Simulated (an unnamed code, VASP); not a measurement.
## HfH3Cl in VASP and in the unnamed code

Contents of INCAR:

```
PREC     = Accurate       # precision mode
ENCUT    = 600            # plane-wave cutoff, eV
EDIFF    = 1E-6           # SCF threshold, eV
ISMEAR   = 0              # smearing method
SIGMA    = 0.15           # smearing width, eV
LREAL    = False          # projectors in reciprocal space
LASPH    = True           # aspherical terms in the spheres
NELM     = 60             # most SCF steps
ALGO     = Normal         # electronic algorithm
ISIF     = 3              # what is computed and relaxed
LWAVE    = False          # write WAVECAR
LCHARG   = False          # write CHGCAR
GGA      = PE             # functional
IBRION   = 2              # ionic algorithm
NSW      = 36             # ionic steps
EDIFFG   = -0.08          # ionic threshold
```

KPOINTS

```
regular mesh
0
Gamma
  4 4 2
```

Contents of POSCAR:

```
HfH3Cl
1.0
    1.6000000000     -5.5000000000      0.0000000000
    1.6000000000      5.5000000000      0.0000000000
    0.0000000000      0.0000000000      7.2000000000
Hf H Cl
2 6 2
Direct
    0.0000000000      0.0000000000      0.5000000000
    0.0000000000      0.0000000000      0.0000000000
    0.9300000000      0.0700000000      0.2500000000
    0.0700000000      0.9300000000      0.7500000000
    0.6300000000      0.3700000000      0.4500000000
    0.3700000000      0.6300000000      0.9500000000
    0.6300000000      0.3700000000      0.0500000000
    0.3700000000      0.6300000000      0.5500000000
    0.2500000000      0.7500000000      0.2500000000
    0.7500000000      0.2500000000      0.7500000000
```

Input for the unnamed code:

```yaml
crystal:
  lattice:
    - [1.6, -5.5, 0.0]
    - [1.6, 5.5, 0.0]
    - [0.0, 0.0, 7.2]
  atoms:
    - { symbol: Hf, position: [0.0, 0.0, 0.5] }
    - { symbol: Hf, position: [0.0, 0.0, 0.0] }
    - { symbol: H, position: [0.93, 0.07, 0.25] }
    - { symbol: H, position: [0.07, 0.93, 0.75] }
    - { symbol: H, position: [0.63, 0.37, 0.45] }
    - { symbol: H, position: [0.37, 0.63, 0.95] }
    - { symbol: H, position: [0.63, 0.37, 0.05] }
    - { symbol: H, position: [0.37, 0.63, 0.55] }
    - { symbol: Cl, position: [0.25, 0.75, 0.25] }
    - { symbol: Cl, position: [0.75, 0.25, 0.75] }
basis:
  ecutwfc: 420
kpoints:
  mp_grid: { grid: [4, 4, 2] }
hamiltonian:
  xc: pbe
scf:
  occupations: { method: gaussian, width: 0.15 }
  lower_state_search: "off"
output:
  forces: true
  stress: true
  eigenvalues: true
relax:
  adjacent_minimum: "off"
  f_tol: 0.08
  max_steps: 16
  cell: { stress_tol: 0.8 }
```

Alike in both runs: task relaxation of cell and atoms; functional PBE; k mesh 4 × 4 × 2; occupations gaussian, width 0.15 eV; no spin polarisation.

|  | VASP | unnamed code |
| --- | --- | --- |
| version | VASP 6.6.1 | unnamed code |
| potentials or method | VASP PAW PBE potentials, release 64 (Hf_pv, H, Cl) | scalar-relativistic, plane waves, PAW |
| plane-wave cutoff (eV) | 600 | 420 |
| valence electrons in the cell | 40 | 72 |

```tsv
	VASP	unnamed code	unnamed code less VASP
relaxed volume (Å³/atom)	14.74	14.53	-0.211
relaxed length of the cell vector where the two differ most in proportion (Å)	6.411	6.297	-0.1140
```

VASP's potentials hold 40 valence electrons a cell and the unnamed code's 72, so a difference there can come from the potentials and not from the codes.

The k mesh is coarse, so the values compare programs but aren't converged. Spin-orbit coupling is off throughout. Noted on VASP's run: the volume moved by over 15 %.

Time and hardware:

- unnamed code: 43 s of wall time on 1 thread of an Intel Xeon 6975P-C (Granite Rapids), started by `dft run input.yaml --threads 1 --pin off --max-ram 2560MiB --backend cpu --events-out ev --progress --plain --runs-dir out`.

Each run was timed once on a host shared with other jobs, which can slow it. The unnamed code's time covers its whole relaxation, of 13 steps. The unnamed code was a development build. These times show the scale of the cost.
